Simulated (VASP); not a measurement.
# HfSi39 (a cell with a defect) in VASP: a series of runs

HfSi39 (a cell with a defect) is run at these levels: PBE; tasks: relaxation of the atoms.

Program: VASP 6.6.1. These are calculated values, not measurements. Logs are shortened: lines on timing, memory, paths and dates and some standing lists are left out, and cuts for length are marked.

## 1. The cell of the first run

The cell holds a defect, 40 atoms: a = 10.234 Å, b = 10.234 Å, c = 10.234 Å, α = 106.60°, β = 106.60°, γ = 115.38°.

## 2. Relaxation of the atoms, PBE, collinear spin

INCAR reads:

```
ALGO = Normal
EDIFF = 1E-7
EDIFFG = -0.025
ENCUT = 520
GGA = PE
IBRION = 2
ISIF = 2
ISMEAR = 0
ISPIN = 2
LASPH = True
LCHARG = False
LMAXMIX = 4
LORBIT = 11
LREAL = Auto
LUSENCCL = False
LWAVE = False
MAGMOM = 0.2 0 0 0 0 0 0 0 0 0 0 0 0 0 0 0 0 0 0 0 0.2 0 0 0 0 0 0 0 0 0 0 0.2 0 0.2 0.2 0 0 0 0 0
NELECT = 165.0
NELM = 150
NSW = 65
PREC = Accurate
SIGMA = 0.01
```

KPOINTS reads:

```
k-points
0
Gamma
  1 1 1
```

POSCAR reads:

```
HfSi39
1.0
   -8.2051404881      2.7350468294     -5.4700936587
    8.2051404881     -2.7350468294     -5.4700936587
   -2.7350468294     -8.2051404881      5.4700936587
Hf Si
1 39
Direct
    0.5750000000      0.7750000000      0.1000000000
    0.4274099937      0.7260806129      0.4030710751
    0.1192177106      0.6229987445      0.9985547782
    0.2699392715      0.6756681094      0.6946509511
    0.9715379706      0.5716776658      0.2951774331
    0.8250000000      0.5250000000      0.6000000000
    0.6743318906      0.4689828417      0.8942711621
    0.5244439663      0.4206629324      0.2014452218
    0.2230095378      0.3243389186      0.7969289249
    0.3736394625      0.3784620294      0.5001396952
    0.0750000000      0.2750000000      0.1000000000
    0.9293370676      0.2307822894      0.4037810340
    0.7783223342      0.1734997674      0.6998603048
    0.6239193871      0.1269904622      0.0013293808
    0.4747116796      0.0800607285      0.3057288379
    0.1765002326      0.9763605375      0.9048225669
    0.3250000000      0.0250000000      0.6000000000
    0.0256610814      0.9225900063      0.1986706192
    0.7270012555      0.8255560337      0.7962189660
    0.8810171583      0.8752883204      0.5053490489
    0.4981241827      0.4781663027     -0.0067312061
    0.3495297174      0.4507997176      0.2988567592
    0.0519429584      0.3506729582      0.9011432408
    0.2028855023      0.4065109600      0.6018596376
    0.8992002824      0.2980570416      0.1987299997
    0.7510986310      0.2499361446      0.5017057904
    0.6022872271      0.1959105604      0.7977174346
    0.4489741353      0.1471144977      0.1036254577
    0.1540894396      0.0518068741      0.7063766667
    0.2981931259      0.1045697925      0.4022825654
    0.9993270418      1.0004702826      1.0012700003
    0.8718336973      0.9651024912      0.3199578800
    0.7046513224      0.9010258647      0.5981403624
    0.5451446112      0.8518758173      0.8800421200
    0.3848975088      0.8048553888      0.2067312061
    0.1000638554      0.7017696457      0.8011624864
    0.2454302075      0.7477127729      0.4936233333
    0.9434890400      0.6453486776      0.0963745423
    0.6482303543      0.5493928406      0.6982942096
    0.8006071594      0.5989013690      0.3988375136
```

Potentials or basis: VASP PAW PBE potentials, release 64 (Hf_pv, Si).

Launch:

```
> cat potpaw_PBE.64/Hf_pv/POTCAR potpaw_PBE.64/Si/POTCAR > POTCAR
> mpirun -np 1 vasp_gam > vasp.out
```

OUTCAR:

```text
EDIFF = 1E-7
   EDIFFG = -0.025
   ENCUT = 520
   GGA = PE
   IBRION = 2
   ISIF = 2
   ISMEAR = 0
   ISPIN = 2
   LASPH = True
   LORBIT = 11
   LREAL = Auto
   NELECT = 165.0
   NELM = 150
   NSW = 65
   PREC = Accurate

 ion  position               nearest neighbor table
   1  0.575  0.775  0.100-  32 2.57  34 2.57  35 2.57  21 2.57
   2  0.427  0.726  0.403-  22 2.36  37 2.37  35 2.37  33 2.37
   3  0.119  0.623  0.999-  35 2.34  38 2.35  36 2.37  23 2.37
   4  0.270  0.676  0.695-  34 2.33  24 2.34  37 2.36  36 2.37
   5  0.972  0.572  0.295-  38 2.35  37 2.36  40 2.36  25 2.36
   6  0.825  0.525  0.600-  39 2.37  36 2.37  26 2.37  40 2.37
[... 32 lines left out ...]
  39  0.648  0.549  0.698-  10 2.36   7 2.37  19 2.37   6 2.37
  40  0.801  0.599  0.399-   5 2.36  20 2.37   8 2.37   6 2.37

  LATTYP: Found a body centered tetragonal cell.
 ALAT       =    12.2315012642
 C/A-ratio  =     0.8944271910

  Lattice vectors:

 A1 = (  -8.2051404881,   2.7350468294,  -5.4700936587)
 A2 = (   8.2051404881,  -2.7350468294,  -5.4700936587)
 A3 = (  -2.7350468294,  -8.2051404881,   5.4700936587)

Analysis of symmetry for initial positions (statically):
=====================================================================
 Subroutine PRICEL returns:
 Original cell was already a primitive cell.

 Routine SETGRP: Setting up the symmetry group for a
 body centered tetragonal supercell.

 Subroutine GETGRP returns: Found  4 space group operations
 (whereof  1 operations were pure point group operations)
 out of a pool of 16 trial point group operations.

The static configuration has the point symmetry C_1 .
 The point group associated with its full space group is S_4 .

Analysis of symmetry for dynamics (positions and initial velocities):
=====================================================================
 Subroutine PRICEL returns:
 Original cell was already a primitive cell.

 Routine SETGRP: Setting up the symmetry group for a
 body centered tetragonal supercell.

 Subroutine GETGRP returns: Found  4 space group operations
 (whereof  1 operations were pure point group operations)
 out of a pool of 16 trial point group operations.

The dynamic configuration has the point symmetry C_1 .
 The point group associated with its full space group is S_4 .

Analysis of structural, dynamic, and magnetic symmetry:
=====================================================================
 Subroutine PRICEL returns:
 Original cell was already a primitive cell.

 Routine SETGRP: Setting up the symmetry group for a
 body centered tetragonal supercell.

 Subroutine GETGRP returns: Found  4 space group operations
 (whereof  1 operations were pure point group operations)
 out of a pool of 16 trial point group operations.

The overall configuration has the point symmetry C_1 .
 The point group associated with its full space group is S_4 .

 Subroutine INISYM returns: Found  4 space group operations
 (whereof  1 operations are pure point group operations),
 and found     1 'primitive' translations

----------------------------------------------------------------------------------------

                                     Primitive cell

  volume of cell :     818.3787

  direct lattice vectors                    reciprocal lattice vectors
    -8.205140488  2.735046829 -5.470093659    -0.073124891 -0.036562445 -0.091406113
     8.205140488 -2.735046829 -5.470093659     0.036562445 -0.073124891 -0.091406113
    -2.735046829 -8.205140488  5.470093659    -0.036562445 -0.109687336  0.000000000

  length of vectors
    10.233608172 10.233608172 10.233608172     0.122634170  0.122634170  0.115620604

  position of ions in fractional coordinates (direct lattice)
     0.575000000  0.775000000  0.100000000
     0.427409994  0.726080613  0.403071075
     0.119217711  0.622998745  0.998554778
     0.269939272  0.675668109  0.694650951
     0.971537971  0.571677666  0.295177433
     0.825000000  0.525000000  0.600000000
[... 32 lines left out ...]
     0.648230354  0.549392841  0.698294210
[... 42 lines left out ...]

 number of electron     164.9999997 magnetization       1.0000000

 Free energy of the ion-electron system (eV)
  ---------------------------------------------------
  ext. energy  EPLUGINS =         0.00000000
  ---------------------------------------------------
  free energy    TOTEN  =      -224.54714438 eV

  energy without entropy =     -224.54150248  energy(sigma->0) =     -224.54432343

------------------------ aborting loop because EDIFF is reached ----------------------------------------

  FORCE on cell =-STRESS in cart. coord.  units (eV):
  Direction    XX          YY          ZZ          XY          YZ          ZX
  --------------------------------------------------------------------------------------
  -------------------------------------------------------------------------------------
  Total       -9.5475623     -9.5475623      4.3389140      0.0000001      0.0000000     -0.0000000
  in kB      -18.6916995    -18.6916995      8.4944904      0.0000002      0.0000000     -0.0000000
  external PRESSURE =      -9.6296362 kB  Pullay stress =       0.0000000 kB
[... 357 lines left out ...]
--------------------------------------- Ionic step        6  -------------------------------------------

 number of electron     164.9999997 magnetization       1.0000000

 Free energy of the ion-electron system (eV)
  ---------------------------------------------------
  ext. energy  EPLUGINS =         0.00000000
  ---------------------------------------------------
  free energy    TOTEN  =      -224.55302253 eV

  energy without entropy =     -224.54738064  energy(sigma->0) =     -224.55020158

 E-fermi :   5.5276     XC(G=0):  -9.3750

 val. band max:        5.5275568312   @ k =   0.0000   0.0000   0.0000
 cond. band min:       5.5275568521   @ k =   0.0000   0.0000   0.0000
 fundamental gap:      0.0000000209
 Fermi energy:         5.5275568416

 spin component 1

 k-point     1 :       0.0000    0.0000    0.0000
  band No.  band energies     occupation
      1     -25.2147      1.00000
      2     -25.1070      1.00000
      3     -25.1070      1.00000
      4      -6.2319      1.00000
      5      -4.6564      1.00000
      6      -4.6053      1.00000
[... 86 lines left out ...]
     93       7.6567      0.00000
     94       7.7813      0.00000
 Fermi energy:         5.5275568416

 spin component 2

 k-point     1 :       0.0000    0.0000    0.0000
  band No.  band energies     occupation
      1     -25.1218      1.00000
      2     -25.0496      1.00000
      3     -25.0496      1.00000
      4      -6.2094      1.00000
      5      -4.6318      1.00000
      6      -4.5817      1.00000
[... 86 lines left out ...]
     93       7.6933      0.00000
     94       7.8049      0.00000
 [bands above 94 left out]

------------------------ aborting loop because EDIFF is reached ----------------------------------------

  FORCE on cell =-STRESS in cart. coord.  units (eV):
  Direction    XX          YY          ZZ          XY          YZ          ZX
  --------------------------------------------------------------------------------------
  -------------------------------------------------------------------------------------
  Total       -9.6923195     -9.6923195      4.0224444      0.0000002      0.0000000     -0.0000000
  in kB      -18.9750973    -18.9750973      7.8749234      0.0000004      0.0000000     -0.0000000
  external PRESSURE =     -10.0250904 kB  Pullay stress =       0.0000000 kB
[... 55 lines left out ...]
  FREE ENERGIE OF THE ION-ELECTRON SYSTEM (eV)
  ---------------------------------------------------
  free  energy   TOTEN  =      -224.5530225316 eV

  energy  without entropy=     -224.5473806357  energy(sigma->0) =     -224.55020158

 reached required accuracy - stopping structural energy minimisation

 total charge

# of ion       s       p       d       tot
------------------------------------------
    1        0.417   6.337   1.546   8.301
    2        0.747   0.915   0.000   1.662
    3        0.749   0.921   0.000   1.670
    4        0.753   0.922   0.000   1.675
    5        0.747   0.926   0.000   1.674
    6        0.746   0.921   0.000   1.667
[... 32 lines left out ...]
   39        0.748   0.918   0.000   1.667
   40        0.748   0.918   0.000   1.667
--------------------------------------------------
tot         29.692  42.444   1.546  73.682

 magnetization (x)

# of ion       s       p       d       tot
------------------------------------------
    1        0.003   0.005   0.121   0.129
    2        0.000   0.008   0.000   0.008
    3        0.000   0.008   0.000   0.008
    4        0.000   0.009   0.000   0.009
    5        0.000   0.010   0.000   0.010
    6        0.000   0.009   0.000   0.009
[... 32 lines left out ...]
   39        0.000   0.010   0.000   0.010
   40        0.000   0.010   0.000   0.010
--------------------------------------------------
tot          0.008   0.390   0.121   0.519
```

Wall time 6.6 min (1 × NVIDIA H100 80GB with 1 thread of AMD EPYC 7R13 (Zen 3), shared host); peak memory 1.8 GiB.

Results:

* Free energy: -224.5530 eV
* Energy gained by relaxing: 0.1 meV/atom
* Ionic steps: 6
* Largest force after relaxing: 0.023 eV/Å
* Net moment: 1.00 μB per cell
* Site moments: Hf +0.13; Si +0.01 μB
* Valence electrons inside the program's atomic spheres: Hf 8.30; Si 1.66, 1.67, 1.68, 1.74 (each value once)

Forces in eV/Å, atoms in the order of the input:
```
Hf   0.000  0.000  0.000
Si   0.002  0.003 -0.010
Si  -0.011 -0.004 -0.014
Si   0.001  0.008  0.003
Si   0.001  0.008 -0.001
Si   0.000  0.000  0.000
Si  -0.008  0.001 -0.003
Si   0.011  0.004 -0.014
Si  -0.002 -0.003 -0.010
Si   0.008 -0.001  0.001
Si   0.000  0.000  0.000
Si  -0.004  0.011  0.014
Si  -0.008  0.001  0.001
Si  -0.003  0.002  0.010
Si   0.008 -0.001 -0.003
Si  -0.001 -0.008 -0.001
Si   0.000  0.000  0.000
Si   0.003 -0.002  0.010
Si   0.004 -0.011  0.014
Si  -0.001 -0.008  0.003
Si   0.005 -0.009 -0.021
Si  -0.006 -0.003 -0.001
Si   0.006  0.003 -0.001
Si  -0.004 -0.002  0.009
Si   0.003 -0.006  0.001
Si  -0.001 -0.002 -0.003
Si  -0.002  0.001 -0.001
Si  -0.002  0.004 -0.009
Si  -0.001 -0.002  0.001
Si   0.002 -0.001 -0.001
Si  -0.003  0.006  0.001
Si   0.009  0.005  0.021
Si   0.004  0.002  0.009
Si  -0.009 -0.005  0.021
Si  -0.005  0.009 -0.021
Si   0.002 -0.001  0.003
Si   0.001  0.002  0.001
Si   0.002 -0.004 -0.009
Si   0.001  0.002 -0.003
Si  -0.002  0.001  0.003
```

The path:
```csv
step,energy change (eV),largest force (eV/Å),pressure (GPa)
1,0.0000,0.1439,-0.96
2,-0.0042,0.0533,-0.98
3,-0.0045,0.0340,-0.99
4,-0.0052,0.0283,-0.99
5,-0.0054,0.0284,-1.00
6,-0.0059,0.0228,-1.00
```

Final structure:
```
Hf Si
1.0
    -8.20514    2.73505   -5.47009
     8.20514   -2.73505   -5.47009
    -2.73505   -8.20514    5.47009
Hf Si
1 39
Direct
  0.57500 0.77500 0.10000
  0.42740 0.72601 0.40274
  0.11962 0.62302 0.99835
  0.26899 0.67491 0.69387
  0.97163 0.57175 0.29526
  0.82500 0.52500 0.60000
  0.67509 0.46896 0.89408
  0.52467 0.42127 0.20165
  0.22326 0.32465 0.79726
  0.37364 0.37837 0.50012
  0.07500 0.27500 0.10000
  0.92873 0.23038 0.40340
  0.77825 0.17351 0.69988
  0.62399 0.12674 0.00139
  0.47488 0.08101 0.30592
  0.17649 0.97636 0.90474
  0.32500 0.02500 0.60000
  0.02535 0.92260 0.19861
  0.72698 0.82533 0.79660
  0.88104 0.87512 0.50613
  0.49830 0.47686 0.99262
  0.34927 0.45050 0.29883
  0.05167 0.35043 0.90117
  0.20276 0.40606 0.60182
  0.89950 0.29833 0.19877
  0.75121 0.25024 0.50193
  0.60196 0.19562 0.79748
  0.44906 0.14724 0.10330
  0.15438 0.05185 0.70633
  0.29815 0.10448 0.40252
  0.99957 0.00073 0.00123
  0.87314 0.96576 0.32143
  0.70424 0.90094 0.59818
  0.54433 0.85170 0.87857
  0.38424 0.80567 0.20738
  0.09975 0.70169 0.80097
  0.24552 0.74804 0.49367
  0.94394 0.64576 0.09670
  0.64831 0.54928 0.69807
  0.80072 0.59879 0.39903
```

Levels at points of the mesh, in eV from the Fermi level:
Spin up:
```tsv
k point	band 81	band 82	band 83	band 84	band 85	band 86
(0.00, 0.00, 0.00)	-0.09	-0.06	-0.06	0.61	0.93	1.28
```
Spin down:
```csv
k point,band 78,band 79,band 80,band 81,band 82,band 83,band 84,band 85
"(0.00, 0.00, 0.00)",-0.69,-0.69,-0.65,-0.06,0.00,0.00,0.63,0.94
```

Caveat: the k points lie up to 0.77 Å⁻¹ apart; the cell carries a net charge on a neutralising background, which shifts energy and pressure; the cell is charged against a uniform background, so pressure and absolute levels hang on convention; spin-orbit coupling is left out, which moves the levels of the heavy elements.

## 3. Relaxation of the atoms, PBE, collinear spin

INCAR reads:

```
PREC = Accurate
ENCUT = 520
EDIFF = 1E-6
ISMEAR = 0
SIGMA = 0.01
LREAL = Auto
LASPH = True
NELM = 150
ALGO = Normal
ISIF = 2
LWAVE = False
LCHARG = False
ISPIN = 2
MAGMOM = 0.2 0 0 0 0 0 0 0 0 0 0 0 0 0 0 0 0 0 0 0 0.2 0 0 0 0 0 0 0 0 0 0 0.2 0 0.2 0.2 0 0 0 0 0
LORBIT = 11
LMAXMIX = 4
GGA = PE
IBRION = 2
NSW = 65
EDIFFG = -0.025
NELECT = 167.0
LUSENCCL = False
```

KPOINTS reads:

```
Automatic mesh
0
Gamma
  1 1 1
```

POSCAR is that of step 2.

Potentials or basis: VASP PAW PBE potentials, release 64 (Hf_pv, Si).

Launch:

```
> cat potpaw_PBE.64/Hf_pv/POTCAR potpaw_PBE.64/Si/POTCAR > POTCAR
> mpirun -np 1 vasp_gam > vasp.out
```

Wall time 5.9 min (1 × NVIDIA H100 80GB with 1 thread of AMD EPYC 7R13 (Zen 3), shared host); peak memory 1.8 GiB.

Results (log left out):

- Free energy: -212.9318 eV
- Energy gained by relaxing: 0.2 meV/atom
- Ionic steps: 6
- Largest force after relaxing: 0.021 eV/Å
- Net moment: 1.00 μB per cell
- Site moments: Hf +0.15; Si +0.01, +0.00, -0.00 (each value once) μB
- Valence electrons inside the program's atomic spheres: Hf 8.41; Si 1.68, 1.69, 1.75 (each value once)

Forces on the atoms (eV/Å):
```
Hf   0.000  0.000  0.000
Si  -0.009  0.005 -0.002
Si   0.017  0.008  0.007
Si   0.005  0.003 -0.008
Si  -0.002  0.007  0.004
Si   0.000  0.000  0.000
Si  -0.003  0.005  0.008
Si  -0.017 -0.008  0.007
Si   0.009 -0.005 -0.002
Si   0.007  0.002 -0.004
Si   0.000  0.000  0.000
Si   0.008 -0.017 -0.007
Si  -0.007 -0.002 -0.004
Si  -0.005 -0.009  0.002
Si   0.003 -0.005  0.008
Si   0.002 -0.007  0.004
Si   0.000  0.000  0.000
Si   0.005  0.009  0.002
Si  -0.008  0.017 -0.007
Si  -0.005 -0.003 -0.008
Si  -0.012 -0.004  0.017
Si   0.001  0.006 -0.001
Si  -0.001 -0.006 -0.001
Si   0.003 -0.007 -0.008
Si  -0.006  0.001  0.001
Si   0.001 -0.006  0.007
Si  -0.008 -0.001 -0.005
Si  -0.007 -0.003  0.008
Si   0.001 -0.008  0.005
Si   0.008  0.001 -0.005
Si   0.006 -0.001  0.001
Si   0.004 -0.012 -0.017
Si  -0.003  0.007 -0.008
Si  -0.004  0.012 -0.017
Si   0.012  0.004  0.017
Si   0.006  0.001 -0.007
Si  -0.001  0.008  0.005
Si   0.007  0.003  0.008
Si  -0.001  0.006  0.007
Si  -0.006 -0.001 -0.007
```

Step by step:
```tsv
step	energy change (eV)	largest force (eV/Å)	pressure (GPa)
1	0.0000	0.1186	2.54
2	-0.0051	0.0458	2.55
3	-0.0054	0.0527	2.55
4	-0.0070	0.0297	2.56
5	-0.0075	0.0297	2.57
6	-0.0080	0.0211	2.57
```

Final structure:
```
Hf Si
1.0
    -8.20514    2.73505   -5.47009
     8.20514   -2.73505   -5.47009
    -2.73505   -8.20514    5.47009
Hf Si
1 39
Cartesian
  1.3675 -1.3675 -6.8376
  1.3523 -4.1247 -4.1090
  1.4073 -9.5751 1.3975
  1.4293 -6.8110 -1.3838
  -4.0891 -1.3255 -6.8269
  -4.1026 -4.1026 -4.1026
  -4.1292 -6.7758 -1.3512
  -1.4073 -1.3651 -4.0726
  -1.3523 -6.8155 1.3611
  -1.3255 -4.1160 -1.3783
  1.3675 -1.3675 -1.3675
  -6.8401 -1.4073 -4.1326
  -6.8797 -4.0891 -1.3783
  -4.0804 1.3523 -4.0961
  -4.0760 -1.4293 -1.3512
  4.0891 -9.6147 -1.3568
  -4.1026 -4.1026 1.3675
  6.8155 -4.0873 -4.0961
  -1.3651 -6.7979 -4.1326
  -1.4293 -4.1292 -6.8539
  -2.8738 -8.1058 0.0932
  0.0149 -2.7277 -2.7488
  -0.0149 -8.2125 2.7213
  0.0244 -5.5021 -0.0425
  -5.4774 0.0149 -5.4563
  -5.4835 -2.7470 -2.7286
  -5.5134 -5.4293 -0.0020
  -2.7670 -0.0244 -2.6926
  -2.7759 -5.5134 2.7370
  -2.6917 -2.7759 -0.0020
  -8.1978 2.7201 -5.4563
  -0.0994 -2.8738 -8.2984
  -0.0244 -5.4381 -5.5126
  0.0994 -8.0664 -2.8283
  2.8738 -2.8344 -5.3769
  2.7470 -8.2185 -0.0065
  2.7759 -5.4268 -2.7331
  -2.7030 0.0244 -8.1626
  -2.7217 -5.4582 -2.7286
  -2.7470 -2.7217 -5.4766
```

Levels at points of the mesh, in eV from the Fermi level:
Spin up:
```tsv
k point	band 81	band 82	band 83	band 84	band 85	band 86	band 87	band 88
(0.00, 0.00, 0.00)	-0.68	-0.61	-0.61	-0.06	0.29	0.74	1.13	1.13
```
Spin down:
```tsv
k point	band 79	band 80	band 81	band 82	band 83	band 84	band 85	band 86	band 87	band 88
(0.00, 0.00, 0.00)	-1.27	-1.22	-0.65	-0.59	-0.59	0.14	0.32	0.78	1.16	1.16
```

Caveat: the k points lie up to 0.77 Å⁻¹ apart; the cell carries a net charge on a neutralising background, which shifts energy and pressure; the cell is charged against a uniform background, so pressure and absolute levels hang on convention; spin-orbit coupling is left out, which moves the levels of the heavy elements.
